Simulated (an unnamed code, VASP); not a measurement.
**PbS: VASP beside the unnamed code**

```
Pb S
1.0
     2.94050   -2.90000    0.00000
     2.94050    2.90000    0.00000
    -1.08005    0.00000   11.47510
Pb S
2 2
Direct
  0.77560 0.77560 0.63638
  0.22440 0.22440 0.36362
  0.26840 0.26840 0.59860
  0.73160 0.73160 0.40140
```

Change from the starting cell: zz strain of -2 %.

Alike in both runs: task single point; functional PBEsol; k mesh 7 × 7 × 3; occupations fermi-dirac, width 0.01 eV; no spin polarisation.

|  | VASP | unnamed code |
| --- | --- | --- |
| version | VASP 6.6.1 | unnamed code |
| potentials or method | VASP PAW PBE potentials, release 64 (Pb_d, S), cutoff 520 eV | all-electron LAPW, scalar-relativistic |

The unnamed code gave:

```
gap on the k mesh at the Fermi level (eV) : 1.38
rms of the force components (eV/Å)        : 0.184
```

Question: What did VASP give for the same quantities?

Answer: gap on the k mesh at the Fermi level (eV): 1.37; rms of the force components (eV/Å): 0.184.

VASP's potentials were made for PBE, not for PBEsol. Atom by atom the forces differ by 0.001 eV/Å (rms over components). The unnamed code ran all-electron here, and VASP with PAW potentials.

Spin-orbit coupling is off throughout.

How long it took:

- unnamed code: 129 s of wall time on 1 thread of an Arm Neoverse V1, started by `dft run input.yaml --threads 1 --pin off --max-ram 6144MiB --backend cpu --events-out ev --progress --plain --runs-dir out`.

Each time is that of a single run on a host shared with other jobs, which can slow it. A time includes anything else that the run computed. The unnamed code was a development build. These times show the scale of the cost.
